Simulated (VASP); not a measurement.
# VAs3 (Pm-3m) in VASP: single point with LDA+U

Aim: the single point of VAs3 with LDA+U.

All numbers are computed with VASP 6.6.1; they aren't measurements. Logs are shortened: lines on timing, memory, paths and dates and some standing lists are left out, and cuts for length are marked.

### Step 1. The cell of the first run

The structure is cubic, space group Pm-3m (No. 221). Conventional cell: a = 4.294 Å, b = 4.294 Å, c = 4.294 Å, α = 90.00°, β = 90.00°, γ = 90.00°. Within 4.0 Å of V (site symmetry m-3m) lie 12 As at 3.04 Å. Within 4.0 Å of As (site symmetry 4/mmm) lie 4 V at 3.04 Å and 8 As at 3.04 Å.

### Step 2. Single point, LDA+U

POSCAR

```
VAs3
1.0
    4.2937320000      0.0000000000      0.0000000000
    0.0000000000      4.2937320000      0.0000000000
    0.0000000000      0.0000000000      4.2937320000
V As
1 3
Direct
    0.0000000000      0.0000000000      0.0000000000
    0.0000000000      0.5000000000      0.5000000000
    0.5000000000      0.0000000000      0.5000000000
    0.5000000000      0.5000000000      0.0000000000
```

INCAR.step1

```
SYSTEM = VAs3
  PREC = Accurate
  ENCUT = 400
  EDIFF = 1E-6
  ISMEAR = -1
  SIGMA = 0.1
  LREAL = .False.
  LASPH = .True.
  NELM = 200
  ALGO = Normal
  ISIF = 2
  LWAVE = .False.
  LCHARG = .True.
  LMAXMIX = 4
  LDAU = .True.
  LDAUTYPE = 1
  LDAUL = 2 -1
  LDAUU = 5.98 0
  LDAUJ = 0.6 0
  LDAUPRINT = 1
  GGA = CA
  NBANDS = 22
  GGA_COMPAT = .False.
  NEDOS = 2001
  LORBIT = 11
```

KPOINTS.step1

```
regular mesh
0
Gamma
  8 8 8
  0 0 0
```

INCAR.step2

```
SYSTEM = VAs3
  PREC = Accurate
  ENCUT = 400
  EDIFF = 1E-6
  ISMEAR = -5
  SIGMA = 0.1
  LREAL = .False.
  LASPH = .True.
  NELM = 200
  ALGO = Normal
  ISIF = 2
  LWAVE = .False.
  LCHARG = .False.
  LMAXMIX = 4
  LDAU = .True.
  LDAUTYPE = 1
  LDAUL = 2 -1
  LDAUU = 5.98 0
  LDAUJ = 0.6 0
  LDAUPRINT = 1
  GGA = CA
  LORBIT = 10
  NEDOS = 2001
  ICHARG = 11
  GGA_COMPAT = .False.
```

KPOINTS.step2

```
regular mesh
0
Gamma
  12 12 12
  0 0 0
```

Potentials or basis: VASP PAW LDA potentials, release 64 (V_sv, As).

Started as:

```bash
> cat potpaw_LDA.64/V_sv/POTCAR potpaw_LDA.64/As/POTCAR > POTCAR
> cp INCAR.step1 INCAR
> cp KPOINTS.step1 KPOINTS
> mpirun -np 1 vasp_std > vasp.out
> cp INCAR.step2 INCAR
> cp KPOINTS.step2 KPOINTS
> mpirun -np 1 vasp_std > vasp.out
```

OUTCAR:

```text
SYSTEM = VAs3
   PREC = Accurate
   ENCUT = 400
   EDIFF = 1E-6
   ISMEAR = -5
   LREAL = .False.
   LASPH = .True.
   NELM = 200
   ISIF = 2
   GGA = CA
   LORBIT = 10
   ICHARG = 11

 ion  position               nearest neighbor table
   1  0.000  0.000  0.000-
   2  0.000  0.500  0.500-
   3  0.500  0.000  0.500-
   4  0.500  0.500  0.000-

  LATTYP: Found a simple cubic cell.
 ALAT       =     4.2937320000

  Lattice vectors:

 A1 = (   4.2937320000,   0.0000000000,   0.0000000000)
 A2 = (   0.0000000000,   4.2937320000,   0.0000000000)
 A3 = (   0.0000000000,   0.0000000000,   4.2937320000)

Analysis of symmetry for initial positions (statically):
=====================================================================
 Subroutine PRICEL returns:
 Original cell was already a primitive cell.

 Routine SETGRP: Setting up the symmetry group for a
 simple cubic supercell.

 Subroutine GETGRP returns: Found 48 space group operations
 (whereof 48 operations were pure point group operations)
 out of a pool of 48 trial point group operations.

The static configuration has the point symmetry O_h .

Analysis of symmetry for dynamics (positions and initial velocities):
=====================================================================
 Subroutine PRICEL returns:
 Original cell was already a primitive cell.

 Routine SETGRP: Setting up the symmetry group for a
 simple cubic supercell.

 Subroutine GETGRP returns: Found 48 space group operations
 (whereof 48 operations were pure point group operations)
 out of a pool of 48 trial point group operations.

The dynamic configuration has the point symmetry O_h .

 Subroutine INISYM returns: Found 48 space group operations
 (whereof 48 operations are pure point group operations),
 and found     1 'primitive' translations

----------------------------------------------------------------------------------------

                                     Primitive cell

  volume of cell :      79.1598

  direct lattice vectors                    reciprocal lattice vectors
     4.293732000  0.000000000  0.000000000     0.232897628  0.000000000  0.000000000
     0.000000000  4.293732000  0.000000000     0.000000000  0.232897628  0.000000000
     0.000000000  0.000000000  4.293732000     0.000000000  0.000000000  0.232897628

  length of vectors
     4.293732000  4.293732000  4.293732000     0.232897628  0.232897628  0.232897628

  position of ions in fractional coordinates (direct lattice)
     0.000000000  0.000000000  0.000000000
     0.000000000  0.500000000  0.500000000
     0.500000000  0.000000000  0.500000000
     0.500000000  0.500000000  0.000000000

  ion indices of the primitive-cell ions
   primitive index   ion index
                 1           1
                 2           2
                 3           3
                 4           4

----------------------------------------------------------------------------------------

 KPOINTS: regular mesh

Automatic generation of k-mesh.
 Grid dimensions read from file:
 generate k-points for:   12   12   12

 Generating k-lattice:

  Cartesian coordinates                     Fractional coordinates (reciprocal lattice)
     0.019408136  0.000000000  0.000000000     0.083333333  0.000000000  0.000000000
     0.000000000  0.019408136  0.000000000     0.000000000  0.083333333  0.000000000
     0.000000000  0.000000000  0.019408136     0.000000000  0.000000000  0.083333333

  Length of vectors
     0.019408136  0.019408136  0.019408136

  Shift w.r.t. Gamma in fractional coordinates (k-lattice)
     0.000000000  0.000000000  0.000000000

 TETIRR: Found    854 inequivalent tetrahedra from    10368

 Subroutine IBZKPT returns following result:
 ===========================================

 Found     84 irreducible k-points:

 Following reciprocal coordinates:
            Coordinates               Weight
  0.000000  0.000000  0.000000      1.000000
  0.083333  0.000000  0.000000      6.000000
  0.166667  0.000000  0.000000      6.000000
  0.250000  0.000000  0.000000      6.000000
  0.333333  0.000000  0.000000      6.000000
  0.416667  0.000000  0.000000      6.000000
[... 16 lines left out ...]
  0.333333  0.333333  0.000000     12.000000
  0.416667  0.333333  0.000000     24.000000
 [... further k-points ...]
   k-points           NKPTS =     84   k-points in BZ     NKDIM =     84   number of bands    NBANDS=     18
   number of dos      NEDOS =   2001   number of ions     NIONS =      4
   total plane-waves  NPLWV =  21952
   dimension x,y,z NGX =    28 NGY =   28 NGZ =   28
   dimension x,y,z NGXF=    56 NGYF=   56 NGZF=   56
   ions per type =               1   3
   NGX,Y,Z   is equivalent  to a cutoff of  10.84, 10.84, 10.84 a.u.
   NGXF,Y,Z  is equivalent  to a cutoff of  21.68, 21.68, 21.68 a.u.
 SYSTEM =  VAs3
   PREC   = accura    normal or accurate (medium, high low for compatibility)
   ISTART =      0    job   : 0-new  1-cont  2-samecut
   ICHARG =     11    charge: 1-file 2-atom 10-const
   ISPIN  =      1    spin polarized calculation?
   LNONCOLLINEAR =      F non collinear calculations
   LSORBIT =      F    spin-orbit coupling
   LASPH  =      T    aspherical Exc in radial PAW
   ENCUT  =  400.0 eV  29.40 Ry    5.42 a.u.   7.00  7.00  7.00*2*pi/ulx,y,z
   NELM   =    200;   NELMIN=  2; NELMDL=  0     # of ELM steps
   EDIFF  = 0.1E-05   stopping-criterion for ELM
   LREAL  =      F    real-space projection
   EDIFFG = 0.1E-04   stopping-criterion for IOM
   NSW    =      0    number of steps for IOM
   IBRION =     -1    ionic relax: 0-MD 1-quasi-New 2-CG
   NFREE  =      0    steps in history (QN), initial steepest desc. (CG)
   ISIF   =      2    stress and relaxation
   ISYM   =      2    0-nonsym 1-usesym 2-fastsym
   POTIM  = 0.5000    time-step for ionic-motion
   TEBEG  =    0.0;   TEEND  =   0.0 temperature during run
   PSTRESS=    0.0 pullay stress
   NELECT =      28.0000    total number of electrons
   NUPDOWN=      -1.0000    fix difference up-down
   EMIN   =  10.00;   EMAX   =-10.00  energy-range for DOS
   EFERMI =   0.00;   METHOD = LEGACY
   ISMEAR =    -5;   SIGMA  =   0.10  broadening in eV -4-tet -1-fermi 0-gaus
   EFERMI_NEDOS =   21; number of points for ismear=-14 and -15
   IALGO  =     38    algorithm
   IMIX   =      4    mixing-type and parameters
     AMIX     =   0.40;   BMIX     =  1.00
     AMIX_MAG =   1.60;   BMIX_MAG =  1.00
  volume/ion in A,a.u.               =      19.79       133.55
  Fermi-wavevector in a.u.,A,eV,Ry     =   1.157780  2.187886 18.237980  1.340454
  Thomas-Fermi vector in A             =   2.294388
   LORBIT       =     10    0 simple, 1 ext, 2 COOP (PROOUT), +10 PAW based schemes
 LDA+U is selected, type is set to LDAUTYPE =  1
   angular momentum for each species LDAUL =     2   -1
   U (eV)           for each species LDAUU =   6.0  0.0
   J (eV)           for each species LDAUJ =   0.6  0.0
   GGA     = CA    functional components
   LHFCALC =     F    Hartree Fock is set to
   AEXX    =    0.0000 exact exchange contribution
   IVDW    =     0    specifies the selected vdW correction
   LEPSILON=     F    determine dielectric tensor
   LRPA    =     F    only Hartree local field effects (RPA)
 non-spin polarized calculation
 Fermi weights with tetrahedron method with Bloechl corrections
  energy-cutoff  :      400.00
  volume of cell :       79.16
 maximum number of plane-waves:      1472

atom =   1  type =  1  l = 2

 onsite density matrix

spin component  1

  0.3005 -0.0000  0.0000  0.0000 -0.0000
 -0.0000  0.3005  0.0000  0.0000 -0.0000
  0.0000  0.0000  0.2658  0.0000 -0.0000
  0.0000  0.0000  0.0000  0.3005  0.0000
 -0.0000 -0.0000 -0.0000  0.0000  0.2658

spin component  2

  0.3005 -0.0000  0.0000  0.0000 -0.0000
 -0.0000  0.3005  0.0000  0.0000 -0.0000
  0.0000  0.0000  0.2658  0.0000 -0.0000
  0.0000  0.0000  0.0000  0.3005  0.0000
 -0.0000 -0.0000 -0.0000  0.0000  0.2658

 occupancies and eigenvectors

  o =  0.2658  v =  0.0000 -0.0000  1.0000  0.0000  0.0000  0.0000  0.0000  0.0000  0.0000  0.0000      0.0000  0.0000  0.0000  0.0000  0.0000  0.0000  0.0000  0.0000  0.0000  0.0000
  o =  0.2658  v =  0.0000  0.0000  0.0000  0.0000  0.0000  0.0000 -0.0000  1.0000  0.0000  0.0000      0.0000  0.0000  0.0000  0.0000  0.0000  0.0000  0.0000  0.0000  0.0000  0.0000
  o =  0.2658  v =  0.0000  0.0000 -0.0000  0.0000  1.0000  0.0000  0.0000  0.0000  0.0000  0.0000      0.0000  0.0000  0.0000  0.0000  0.0000  0.0000  0.0000  0.0000  0.0000  0.0000
  o =  0.2658  v =  0.0000  0.0000  0.0000  0.0000  0.0000  0.0000  0.0000 -0.0000  0.0000  1.0000      0.0000  0.0000  0.0000  0.0000  0.0000  0.0000  0.0000  0.0000  0.0000  0.0000
  o =  0.3005  v =  0.0000  0.0000  0.0000  0.0000  0.0000  1.0000  0.0000  0.0000  0.0000  0.0000      0.0000  0.0000  0.0000  0.0000  0.0000  0.0000  0.0000  0.0000  0.0000  0.0000
  o =  0.3005  v =  1.0000  0.0000  0.0000  0.0000  0.0000  0.0000  0.0000  0.0000  0.0000  0.0000      0.0000  0.0000  0.0000  0.0000  0.0000  0.0000  0.0000  0.0000  0.0000  0.0000
  o =  0.3005  v =  0.0000  0.5327 -0.0000  0.8463 -0.0000  0.0000  0.0000  0.0000  0.0000  0.0000      0.0000  0.0000  0.0000  0.0000  0.0000  0.0000  0.0000  0.0000  0.0000  0.0000
  o =  0.3005  v =  0.0000  0.0000  0.0000  0.0000  0.0000  0.0000  0.5327 -0.0000  0.8463 -0.0000      0.0000  0.0000  0.0000  0.0000  0.0000  0.0000  0.0000  0.0000  0.0000  0.0000
  o =  0.3005  v =  0.0000  0.0000  0.0000  0.0000  0.0000  0.0000  0.8463  0.0000 -0.5327 -0.0000      0.0000  0.0000  0.0000  0.0000  0.0000  0.0000  0.0000  0.0000  0.0000  0.0000
  o =  0.3005  v =  0.0000  0.8463  0.0000 -0.5327 -0.0000  0.0000  0.0000  0.0000  0.0000  0.0000      0.0000  0.0000  0.0000  0.0000  0.0000  0.0000  0.0000  0.0000  0.0000  0.0000

 number of electron      28.0000017 magnetization

 Free energy of the ion-electron system (eV)
  ---------------------------------------------------
  ext. energy  EPLUGINS =         0.00000000
  ---------------------------------------------------
  free energy    TOTEN  =       -17.99359730 eV

  energy without entropy =      -17.99359730  energy(sigma->0) =      -17.99359730

 E-fermi :   6.4235     XC(G=0): -10.8358

 val. band max:        6.4312816859   @ k =   0.4167   0.3333   0.1667
 cond. band min:       6.3736221881   @ k =   0.1667   0.1667   0.1667
 fundamental gap:     -0.0576594979
 Fermi energy:         6.4235319963

 k-point     1 :       0.0000    0.0000    0.0000
  band No.  band energies     occupation
      1     -58.6980      2.00000
      2     -32.9317      2.00000
      3     -32.9317      2.00000
      4     -32.9317      2.00000
      5      -7.6467      2.00000
      6      -2.5795      2.00000
[... 10 lines left out ...]
     17       6.8552      0.00000
     18       6.8552      0.00000

 k-point     2 :       0.0833    0.0000    0.0000
  band No.  band energies     occupation
      1     -58.6979      2.00000
      2     -32.9317      2.00000
      3     -32.9315      2.00000
      4     -32.9315      2.00000
      5      -7.5987      2.00000
      6      -2.7595      2.00000
[... 10 lines left out ...]
     17       7.0471      0.00000
     18       7.0477      0.00000

 k-point     3 :       0.1667    0.0000    0.0000
  band No.  band energies     occupation
      1     -58.6981      2.00000
      2     -32.9326      2.00000
      3     -32.9317      2.00000
      4     -32.9317      2.00000
      5      -7.4560      2.00000
      6      -3.2199      2.00000
[... 412 lines left out ...]
 k-point    23 :       0.3333    0.3333    0.0000
  band No.  band energies     occupation
      1     -58.6981      2.00000
      2     -32.9337      2.00000
      3     -32.9336      2.00000
      4     -32.9313      2.00000
      5      -6.2136      2.00000
      6      -4.3214      2.00000
[... 10 lines left out ...]
     17       7.4492      0.00000
     18       7.7272      0.00000

 k-point    24 :       0.4167    0.3333    0.0000
  band No.  band energies     occupation
      1     -58.6980      2.00000
      2     -32.9342      2.00000
      3     -32.9336      2.00000
      4     -32.9312      2.00000
      5      -5.8789      2.00000
      6      -4.6192      2.00000
[... 10 lines left out ...]
     17       7.3862      0.00000
     18       7.5718      0.00000

 [... further k-points ...]
[... 5 lines left out ...]
  --------------------------------------------------------------------------------------
  -------------------------------------------------------------------------------------
  Total       -8.3612299     -8.3612299     -8.3612299     -0.0000000     -0.0000000      0.0000000
  in kB     -169.2294516   -169.2294516   -169.2294516     -0.0000000     -0.0000000      0.0000000
  external PRESSURE =    -169.2294516 kB  Pullay stress =       0.0000000 kB

 VOLUME and BASIS-vectors are now :
 -----------------------------------------------------------------------------
  energy-cutoff  :      400.00
  volume of cell :       79.16
      direct lattice vectors                 reciprocal lattice vectors
     4.293732000  0.000000000  0.000000000     0.232897628  0.000000000  0.000000000
     0.000000000  4.293732000  0.000000000     0.000000000  0.232897628  0.000000000
     0.000000000  0.000000000  4.293732000     0.000000000  0.000000000  0.232897628

 POSITION                                       TOTAL-FORCE (eV/Angst)
 -----------------------------------------------------------------------------------
      0.00000      0.00000      0.00000         0.000000      0.000000      0.000000
      0.00000      2.14687      2.14687         0.000000      0.000000      0.000000
      2.14687      0.00000      2.14687         0.000000      0.000000      0.000000
      2.14687      2.14687      0.00000         0.000000      0.000000      0.000000
 -----------------------------------------------------------------------------------
    total drift:                               -0.000000      0.000000     -0.000000

  FREE ENERGIE OF THE ION-ELECTRON SYSTEM (eV)
  ---------------------------------------------------
  free  energy   TOTEN  =       -17.9935973011 eV

  energy  without entropy=      -17.9935973011  energy(sigma->0) =      -17.99359730

 total charge

# of ion       s       p       d       tot
------------------------------------------
    1        2.196   6.064   2.809  11.068
    2        1.341   1.266   0.042   2.648
    3        1.341   1.266   0.042   2.648
    4        1.341   1.266   0.042   2.648
--------------------------------------------------
tot          6.218   9.861   2.935  19.014
```

Run time: 2 min. Hardware: 1 thread of Intel Xeon 8481C, shared host; peak memory 0.19 GiB.

Results:

* Valence electrons inside the program's atomic spheres: V 11.07; As 2.65

Levels at points of the mesh, in eV from the Fermi level:
```
           k point  band 12  band 13  band 14  band 15  band 16  band 17
(0.00, 0.00, 0.00)    -0.31    -0.31    -0.08    -0.08     0.22     0.43
(0.50, 0.00, 0.00)    -1.94    -1.94    -0.90    -0.23     0.29     0.44
(0.50, 0.50, 0.00)    -1.62    -1.52    -1.52     0.06     0.09     0.30
(0.50, 0.50, 0.50)    -0.60     0.30     0.30     0.34     0.34     0.34
```

Eigenvalues of the final occupation matrices:
| site | spin | trace | eigenvalues |
| --- | --- | --- | --- |
| site 1 d | 1 | 1.43 | 0.27 0.27 0.30 0.30 0.30 |
| site 1 d | 2 | 1.43 | 0.27 0.27 0.30 0.30 0.30 |

Caveat: U without spin polarisation on a metal has little footing; the U is typed as a test and isn't derived for this compound.
